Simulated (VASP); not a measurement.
# SrLi7Br8 (a cell with a defect) in VASP: further runs

SrLi7Br8 (a cell with a defect) is run at these levels: PBEsol, LDA; tasks: single point.

Everything below comes from runs of VASP 6.6.1. Logs are shortened: lines on timing, memory, paths and dates and some standing lists are left out, and cuts for length are marked.

### Step 1. The cell of the first run

The cell holds a defect, 16 atoms: a = 7.653 Å, b = 7.653 Å, c = 7.653 Å, α = 60.00°, β = 60.00°, γ = 60.00°.

### Step 2. Single point, PBEsol

File INCAR:

```
SYSTEM = SrLi7Br8
  ALGO = Normal
  EDIFF = 1E-6
  ENCUT = 650
  GGA = PS
  GGA_COMPAT = .False.
  ISIF = 2
  ISMEAR = -1
  ISYM = -1
  LASPH = .True.
  LCHARG = .True.
  LELF = .True.
  LREAL = Auto
  LVHAR = .True.
  LWAVE = .False.
  NBANDS = 58
  NELECT = 86.0
  NELM = 120
  PREC = Accurate
  SIGMA = 0.05
```

File KPOINTS:

```
explicit points
4
Reciprocal
  0.25000000   0.25000000   0.25000000 2
  0.25000000   0.25000000   0.75000000 2
  0.25000000   0.75000000   0.25000000 2
  0.25000000   0.75000000   0.75000000 2
```

File POSCAR:

```
SrLi7Br8
1.0
    0.0000000000      5.4113140000      5.4113140000
    5.4113140000      0.0000000000      5.4113140000
    5.4113140000      5.4113140000      0.0000000000
Br Li Sr
8 7 1
Direct
    0.7462080000      0.2561990000      0.2421270000
    0.2460430000      0.7551840000      0.7536270000
    0.2510700000      0.7543000000      0.2378500000
    0.7397440000      0.2537120000      0.7530900000
    0.2550980000      0.2434920000      0.7494880000
    0.7384290000      0.7510120000      0.2516520000
    0.2486220000      0.2475180000      0.2548650000
    0.7588960000      0.7397740000      0.7465270000
    0.9974320000      0.9954640000      0.0021980000
    0.0031010000      0.9827560000      0.5104160000
    0.4965100000      0.4984300000      0.9994900000
    0.9967650000      0.5077450000      0.9987330000
    0.5054740000      0.9994900000      0.5101400000
    0.5069890000      0.9986610000      0.0050960000
    0.0008560000      0.4950810000      0.5053820000
    0.4836440000      0.5205700000      0.4867010000
```

Potentials or basis: VASP PAW PBE potentials, release 64 (Br, Li_sv, Sr_sv).

Started as:

```sh
$ cat potpaw_PBE.64/Br/POTCAR potpaw_PBE.64/Li_sv/POTCAR potpaw_PBE.64/Sr_sv/POTCAR > POTCAR
$ mpirun -np 1 vasp_std > vasp.out
```

OUTCAR:

```text
SYSTEM = SrLi7Br8
   EDIFF = 1E-6
   ENCUT = 650
   GGA = PS
   ISIF = 2
   ISMEAR = -1
   ISYM = -1
   LASPH = .True.
   LREAL = Auto
   NELECT = 86.0
   NELM = 120
   PREC = Accurate

 ion  position               nearest neighbor table
   1  0.746  0.256  0.242-  11 2.66  13 2.70  16 2.76
   2  0.246  0.755  0.754-  10 2.63   9 2.65  11 2.69  12 2.69  16 2.72
   3  0.251  0.754  0.238-  16 2.61   9 2.65  11 2.68
   4  0.740  0.254  0.753-  14 2.64  11 2.66  16 2.83
   5  0.255  0.243  0.749-  13 2.62  15 2.70  16 2.74
   6  0.738  0.751  0.252-  14 2.59  16 2.63  12 2.69
   7  0.249  0.248  0.255-  15 2.70
   8  0.759  0.740  0.747-  15 2.63  10 2.64  13 2.65  12 2.65
   9  0.997  0.995  0.002-   2 2.65   3 2.65
  10  0.003  0.983  0.510-   2 2.63   8 2.64  16 3.61
  11  0.497  0.498  0.999-   4 2.66   1 2.66   3 2.68   2 2.69  16 3.77
  12  0.997  0.508  0.999-   8 2.65   6 2.69   2 2.69  16 3.82  16 3.83
  13  0.505  0.999  0.510-   5 2.62   8 2.65   1 2.70  16 3.82  16 3.85
  14  0.507  0.999  0.005-   6 2.59   4 2.64  16 3.68
  15  0.001  0.495  0.505-   8 2.63   7 2.70   5 2.70  16 3.72
  16  0.484  0.521  0.487-   3 2.61   6 2.63   2 2.72   5 2.74   1 2.76   4 2.83  10 3.61  14 3.68
                            15 3.72  11 3.77  13 3.82  12 3.82  12 3.83  13 3.85

IMPORTANT INFORMATION: All symmetrisations will be switched off!
NOSYMM: (Re-)initialisation of all symmetry stuff for point group C_1.

----------------------------------------------------------------------------------------

                                     Primitive cell

  volume of cell :     316.9116

  direct lattice vectors                    reciprocal lattice vectors
     0.000000000  5.411314000  5.411314000    -0.092399000  0.092399000  0.092399000
     5.411314000  0.000000000  5.411314000     0.092399000 -0.092399000  0.092399000
     5.411314000  5.411314000  0.000000000     0.092399000  0.092399000 -0.092399000

  length of vectors
     7.652753649  7.652753649  7.652753649     0.160039762  0.160039762  0.160039762

  position of ions in fractional coordinates (direct lattice)
     0.746208000  0.256199000  0.242127000
     0.246043000  0.755184000  0.753627000
     0.251070000  0.754300000  0.237850000
     0.739744000  0.253712000  0.753090000
     0.255098000  0.243492000  0.749488000
     0.738429000  0.751012000  0.251652000
[... 8 lines left out ...]
     0.000856000  0.495081000  0.505382000
     0.483644000  0.520570000  0.486701000

  ion indices of the primitive-cell ions
   primitive index   ion index
                 1           1
[... 53 lines left out ...]
   NFREE  =      0    steps in history (QN), initial steepest desc. (CG)
   ISIF   =      2    stress and relaxation
   ISYM   =     -1    0-nonsym 1-usesym 2-fastsym
   POTIM  = 0.5000    time-step for ionic-motion
   TEBEG  =    0.0;   TEEND  =   0.0 temperature during run
   PSTRESS=    0.0 pullay stress
   NELECT =      86.0000    total number of electrons
   NUPDOWN=      -1.0000    fix difference up-down
   EMIN   =  10.00;   EMAX   =-10.00  energy-range for DOS
   EFERMI =   0.00;   METHOD = LEGACY
   ISMEAR =    -1;   SIGMA  =   0.05  broadening in eV -4-tet -1-fermi 0-gaus
   EFERMI_NEDOS =   21; number of points for ismear=-14 and -15
   IALGO  =     38    algorithm
   IMIX   =      4    mixing-type and parameters
     AMIX     =   0.40;   BMIX     =  1.00
     AMIX_MAG =   1.60;   BMIX_MAG =  1.00
  volume/ion in A,a.u.               =      19.81       133.66
  Fermi-wavevector in a.u.,A,eV,Ry     =   1.059892  2.002905 15.284389  1.123371
  Thomas-Fermi vector in A             =   2.195254
   LORBIT       =      0    0 simple, 1 ext, 2 COOP (PROOUT), +10 PAW based schemes
   GGA     = PS    functional components
   LHFCALC =     F    Hartree Fock is set to
   AEXX    =    0.0000 exact exchange contribution
   IVDW    =     0    specifies the selected vdW correction
   LEPSILON=     F    determine dielectric tensor
   LRPA    =     F    only Hartree local field effects (RPA)
 non-spin polarized calculation
  energy-cutoff  :      650.00
  volume of cell :      316.91
 maximum number of plane-waves:     11935
 NGX is ok and might be reduce to    64

 number of electron      85.9999999 magnetization

 Free energy of the ion-electron system (eV)
  ---------------------------------------------------
  ext. energy  EPLUGINS =         0.00000000
  ---------------------------------------------------
  free energy    TOTEN  =       -58.69492204 eV

  energy without entropy =      -58.69492204  energy(sigma->0) =      -58.69492204

 E-fermi :   2.0636     XC(G=0):  -8.9912

 val. band max:        0.9015882914   @ k =   0.2500   0.2500   0.2500
 cond. band min:       6.3984106394   @ k =   0.2500   0.2500   0.2500
 fundamental gap:      5.4968223480
 Fermi energy:         2.0635606847

 k-point     1 :       0.2500    0.2500    0.2500
  band No.  band energies     occupation
      1     -42.5578      2.00000
      2     -42.5475      2.00000
      3     -42.5108      2.00000
      4     -42.5065      2.00000
      5     -42.4725      2.00000
      6     -42.4666      2.00000
[... 221 lines left out ...]
     54       8.5716      0.00000
     55       8.8975      0.00000
 [bands above 55 left out]

------------------------ aborting loop because EDIFF is reached ----------------------------------------

  FORCE on cell =-STRESS in cart. coord.  units (eV):
  Direction    XX          YY          ZZ          XY          YZ          ZX
  --------------------------------------------------------------------------------------
  -------------------------------------------------------------------------------------
  Total        2.3031568      3.8025644      4.1891077      0.0360533     -0.2692188     -0.2308010
  in kB       11.6438306     19.2242300     21.1784372      0.1822711     -1.3610615     -1.1668365
  external PRESSURE =      17.3488326 kB  Pullay stress =       0.0000000 kB

 VOLUME and BASIS-vectors are now :
 -----------------------------------------------------------------------------
  energy-cutoff  :      650.00
  volume of cell :      316.91
      direct lattice vectors                 reciprocal lattice vectors
     0.000000000  5.411314000  5.411314000    -0.092399000  0.092399000  0.092399000
     5.411314000  0.000000000  5.411314000     0.092399000 -0.092399000  0.092399000
     5.411314000  5.411314000  0.000000000     0.092399000  0.092399000 -0.092399000

 POSITION                                       TOTAL-FORCE (eV/Angst)
 -----------------------------------------------------------------------------------
      2.69660      5.34819      5.42434        -1.294323      0.194033     -0.035602
      8.16465      5.40953      5.41795         1.446952      0.045742     -0.057812
      5.36884      2.64570      5.44037         0.045536     -2.391042     -0.088382
      5.44812      8.07819      5.37590        -0.138134      1.004351      0.041585
      5.37333      5.43613      2.69803         0.085161      0.040689     -1.382940
      5.42573      5.35764      8.05983        -0.030357      0.232055      2.367201
[... 8 lines left out ...]
      5.41382      2.73941      2.68367        -0.091226     -0.008159     -0.099956
      5.45066      5.25084      5.43412        -0.245654      1.436051     -0.903195
 -----------------------------------------------------------------------------------
    total drift:                                0.002995     -0.004220      0.001386

  FREE ENERGIE OF THE ION-ELECTRON SYSTEM (eV)
  ---------------------------------------------------
  free  energy   TOTEN  =       -58.6949220396 eV

  energy  without entropy=      -58.6949220396  energy(sigma->0) =      -58.69492204
```

stdout:

```text
POSCAR found type information on POSCAR BrLiSr
 POSCAR found :  3 types and      16 ions
 scaLAPACK will be used
 -----------------------------------------------------------------------------
|                                                                             |
|                                                                             |
|     You enforced a specific xc type in the INCAR file but a different       |
|     I HOPE YOU KNOW WHAT YOU ARE DOING!                                     |
|                                                                             |
 -----------------------------------------------------------------------------

 LDA part: xc-table for (Slater+PW92), standard interpolation
 POSCAR, INCAR and KPOINTS ok, starting setup
 FFT: planning ... GRIDC
 FFT: planning ... GRID_SOFT
 FFT: planning ... GRID
 WAVECAR not read
 entering main loop
 the old and the new charge density differ
 old charge density:    87.00000 new   86.00000
    0.374E+01
```

Run time: 3.9 min. Hardware: 1 thread of Intel Xeon Platinum 8488C (Sapphire Rapids), shared host; peak memory 0.57 GiB.

Results:

```
Free energy   : -58.6949 eV
Largest force : 2.393 eV/Å
```

Forces on the atoms (eV/Å):
```
Br  -1.294  0.194 -0.036
Br   1.447  0.046 -0.058
Br   0.046 -2.391 -0.088
Br  -0.138  1.004  0.042
Br   0.085  0.041 -1.383
Br  -0.030  0.232  2.367
Br   0.029 -0.081 -0.038
Br   0.103 -0.060  0.055
Li   0.091 -0.108  0.057
Li   0.163 -0.198  0.118
Li  -0.091  0.051 -0.046
Li  -0.075  0.115 -0.090
Li  -0.027 -0.099  0.035
Li   0.029 -0.173  0.069
Li  -0.091 -0.008 -0.100
Sr  -0.246  1.436 -0.903
```

Levels at points of the mesh, in eV from the Fermi level:
| k point | band 41 | band 42 | band 43 | band 44 | band 45 | band 46 |
| --- | --- | --- | --- | --- | --- | --- |
| (0.25, 0.25, 0.25) | -1.39 | -1.21 | -1.16 | 4.33 | 4.46 | 4.56 |

Caveat: the cell carries a net charge on a neutralising background, which shifts energy and pressure; the cell is charged against a uniform background, so pressure and absolute levels hang on convention; the PAW data sets were made with another functional, which shifts forces and pressure a little.

### Step 3. Single point, PBEsol

File INCAR:

```
SYSTEM = SrLi7Br8
PREC = Accurate ; ENCUT = 650
EDIFF = 1E-6 ; ISMEAR = -1
SIGMA = 0.05 ; LREAL = Auto
LASPH = .True. ; NELM = 120
ALGO = Normal ; ISIF = 2
LWAVE = .False. ; LCHARG = .False.
GGA = PS ; NELECT = 86.0
NBANDS = 58 ; GGA_COMPAT = .False.
ISYM = -1
```

KPOINTS is that of step 2.

POSCAR is that of step 2.

Potentials or basis: VASP PAW PBE potentials, release 64 (Br, Li_sv, Sr_sv).

Started as:

```sh
$ cat potpaw_PBE.64/Br/POTCAR potpaw_PBE.64/Li_sv/POTCAR potpaw_PBE.64/Sr_sv/POTCAR > POTCAR
$ mpirun -np 1 vasp_std > vasp.out
```

OUTCAR:

```text
SYSTEM = SrLi7Br8
   PREC = Accurate
   ENCUT = 650
   EDIFF = 1E-6
   ISMEAR = -1
   LREAL = Auto
   LASPH = .True.
   NELM = 120
   ISIF = 2
   GGA = PS
   NELECT = 86.0
   ISYM = -1

 ion  position               nearest neighbor table
   1  0.746  0.256  0.242-  11 2.66  13 2.70  16 2.76
   2  0.246  0.755  0.754-  10 2.63   9 2.65  11 2.69  12 2.69  16 2.72
   3  0.251  0.754  0.238-  16 2.61   9 2.65  11 2.68
   4  0.740  0.254  0.753-  14 2.64  11 2.66  16 2.83
   5  0.255  0.243  0.749-  13 2.62  15 2.70  16 2.74
[... 393 lines left out ...]
  Total        2.3031568      3.8025644      4.1891077      0.0360533     -0.2692188     -0.2308010
  in kB       11.6438306     19.2242300     21.1784372      0.1822711     -1.3610615     -1.1668365
  external PRESSURE =      17.3488326 kB  Pullay stress =       0.0000000 kB

 VOLUME and BASIS-vectors are now :
 -----------------------------------------------------------------------------
  energy-cutoff  :      650.00
  volume of cell :      316.91
      direct lattice vectors                 reciprocal lattice vectors
     0.000000000  5.411314000  5.411314000    -0.092399000  0.092399000  0.092399000
     5.411314000  0.000000000  5.411314000     0.092399000 -0.092399000  0.092399000
     5.411314000  5.411314000  0.000000000     0.092399000  0.092399000 -0.092399000

 POSITION                                       TOTAL-FORCE (eV/Angst)
 -----------------------------------------------------------------------------------
      2.69660      5.34819      5.42434        -1.294323      0.194033     -0.035602
      8.16465      5.40953      5.41795         1.446952      0.045742     -0.057812
      5.36884      2.64570      5.44037         0.045536     -2.391042     -0.088382
      5.44812      8.07819      5.37590        -0.138134      1.004351      0.041585
      5.37333      5.43613      2.69803         0.085161      0.040689     -1.382940
      5.42573      5.35764      8.05983        -0.030357      0.232055      2.367201
[... 8 lines left out ...]
      5.41382      2.73941      2.68367        -0.091226     -0.008159     -0.099956
      5.45066      5.25084      5.43412        -0.245654      1.436051     -0.903195
 -----------------------------------------------------------------------------------
    total drift:                                0.002995     -0.004220      0.001386

  FREE ENERGIE OF THE ION-ELECTRON SYSTEM (eV)
  ---------------------------------------------------
  free  energy   TOTEN  =       -58.6949220396 eV

  energy  without entropy=      -58.6949220396  energy(sigma->0) =      -58.69492204
```

OSZICAR:

```text
N       E                     dE             d eps       ncg     rms          rms(c)
DAV:   1     0.753262872685E+03    0.75326E+03   -0.40204E+04   464   0.167E+03
DAV:   2     0.341316438686E+02   -0.71913E+03   -0.68247E+03   544   0.365E+02
DAV:   3    -0.508485701422E+02   -0.84980E+02   -0.84549E+02   596   0.114E+02
DAV:   4    -0.579611910237E+02   -0.71126E+01   -0.70646E+01   848   0.318E+01
DAV:   5    -0.589021198038E+02   -0.94093E+00   -0.94051E+00   704   0.717E+00    0.374E+01
DAV:   6    -0.587261188292E+02    0.17600E+00   -0.54427E-01   600   0.315E+00    0.205E+01
DAV:   7    -0.586905498537E+02    0.35569E-01   -0.74520E-01   640   0.281E+00    0.151E+00
DAV:   8    -0.586931881972E+02   -0.26383E-02   -0.15578E-01   640   0.122E+00    0.808E-01
DAV:   9    -0.586947731879E+02   -0.15850E-02   -0.89298E-03   744   0.304E-01    0.290E-01
DAV:  10    -0.586948463463E+02   -0.73158E-04   -0.20224E-03   640   0.158E-01    0.461E-02
DAV:  11    -0.586949039418E+02   -0.57595E-04   -0.20456E-04   672   0.494E-02    0.372E-02
DAV:  12    -0.586949218961E+02   -0.17954E-04   -0.42458E-05   696   0.254E-02    0.163E-02
DAV:  13    -0.586949220396E+02   -0.14354E-06   -0.53030E-06   552   0.985E-03
   1 F= -.58694922E+02 E0= -.58694922E+02  d E =-.867978E-10
```

Run time: 3.3 min. Hardware: 1 thread of Intel Xeon Platinum 8488C (Sapphire Rapids), shared host; peak memory 0.58 GiB.

Results:

```
Free energy   : -58.6949 eV
Largest force : 2.393 eV/Å
```

Forces in eV/Å, atoms in the order of the input:
```
Br  -1.294  0.194 -0.036
Br   1.447  0.046 -0.058
Br   0.046 -2.391 -0.088
Br  -0.138  1.004  0.042
Br   0.085  0.041 -1.383
Br  -0.030  0.232  2.367
Br   0.029 -0.081 -0.038
Br   0.103 -0.060  0.055
Li   0.091 -0.108  0.057
Li   0.163 -0.198  0.118
Li  -0.091  0.051 -0.046
Li  -0.075  0.115 -0.090
Li  -0.027 -0.099  0.035
Li   0.029 -0.173  0.069
Li  -0.091 -0.008 -0.100
Sr  -0.246  1.436 -0.903
```

Levels at points of the mesh, in eV from the Fermi level:
```
           k point  band 39  band 40  band 41  band 42  band 43  band 44  band 45  band 46  band 47  band 48
(0.25, 0.25, 0.25)    -1.67    -1.42    -1.39    -1.21    -1.16     4.33     4.46     4.56     4.64     4.84
```

Caveat: the cell carries a net charge on a neutralising background, which shifts energy and pressure; the cell is charged against a uniform background, so pressure and absolute levels hang on convention; the PAW data sets were made with another functional, which shifts forces and pressure a little.

(Continued in part 2 of 2.)
